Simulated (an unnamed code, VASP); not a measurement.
## Two plane-wave programs on Zr3O

File INCAR:

```
PREC = Accurate
ENCUT = 520
EDIFF = 1E-7
ISMEAR = 0
SIGMA = 0.15
LREAL = False
LASPH = True
NELM = 100
ALGO = Normal
ISIF = 2
LWAVE = False
LCHARG = False
GGA = PS
NBANDS = 52
```

File KPOINTS:

```
regular mesh
0
Gamma
  12 12 8
```

File POSCAR:

```
Zr3O
1.0
    6.0300633984      0.0000000000      0.0000000000
   -3.0150316992      5.2221880895      0.0000000000
    0.0000000000      0.0000000000      5.1559330596
Zr O
6 2
Direct
    0.3393912867      0.0000000000      0.0000000000
    0.3393912867      0.3393912867      0.5000000000
    0.0000000000      0.3393912867      0.0000000000
    0.6606087133      0.0000000000      0.5000000000
    0.6606087133      0.6606087133      0.0000000000
    0.0000000000      0.6606087133      0.5000000000
    0.3333333333      0.6666666667      0.2500000000
    0.6666666667      0.3333333333      0.7500000000
```

Input for the unnamed code:

```yaml
crystal:
  lattice:
    - [6.0300633984, 0.0, 0.0]
    - [-3.0150316992, 5.2221880895, 0.0]
    - [0.0, 0.0, 5.1559330596]
  atoms:
    - { symbol: Zr, position: [0.3393912867, 0.0, 0.0] }
    - { symbol: Zr, position: [0.3393912867, 0.3393912867, 0.5] }
    - { symbol: Zr, position: [0.0, 0.3393912867, 0.0] }
    - { symbol: Zr, position: [0.6606087133, 0.0, 0.5] }
    - { symbol: Zr, position: [0.6606087133, 0.6606087133, 0.0] }
    - { symbol: Zr, position: [0.0, 0.6606087133, 0.5] }
    - { symbol: O, position: [0.3333333333, 0.6666666667, 0.25] }
    - { symbol: O, position: [0.6666666667, 0.3333333333, 0.75] }
basis:
  ecutwfc: 420
kpoints:
  mp_grid: { grid: [12, 12, 8] }
hamiltonian:
  xc: pbesol
scf:
  occupations: { method: gaussian, width: 0.15 }
output:
  forces: true
  stress: true
  eigenvalues: true
  write_density: true
  write_potential: true
  elf: true
  volumetric_format: npy
```

Change from the starting cell: strain +0.080 along x and y, +0.000 along z, atoms carried along.

Alike in both runs: task single point; functional PBEsol; k mesh 12 × 12 × 8; occupations gaussian, width 0.15 eV; no spin polarisation.

|  | VASP | unnamed code |
| --- | --- | --- |
| version | VASP 6.6.1 | unnamed code |
| potentials or method | VASP PAW PBE potentials, release 64 (Zr_sv, O) | scalar-relativistic, plane waves, PAW |
| plane-wave cutoff (eV) | 520 | 420 |
| valence electrons in the cell | 84 | 84 |

|  | VASP | unnamed code | unnamed code less VASP |
| --- | --- | --- | --- |
| gap on the k mesh at the Fermi level (eV) | none | none | - |
| pressure (GPa) | -16.6 | -16.7 | -0.10 |
| traceless stress, the component that is largest in VASP (GPa) | 6.21 | 6.21 | -0.002 |
| rms of the force components (eV/Å) | 0.274 | 0.279 | +0.0047 |

VASP's potentials were made for PBE, not for PBEsol. Atom by atom the forces differ by 0.005 eV/Å (rms over components). A gap of «none» marks a metal or a gap that the smearing closes. With one functional, cell and mesh, what is left measures potentials, basis and numerics.

Time and hardware:

- unnamed code: 19 s of wall time on 2 threads of an Intel Xeon 6975P-C (Granite Rapids), started by `dft run input.yaml --threads 2 --pin off --max-ram 5120MiB --backend cpu --events-out ev --progress --plain --runs-dir out`.

Each run was timed once on a shared host, so it is rough. A time includes anything else that the run computed. The unnamed code was a development build. These times show the scale of the cost.
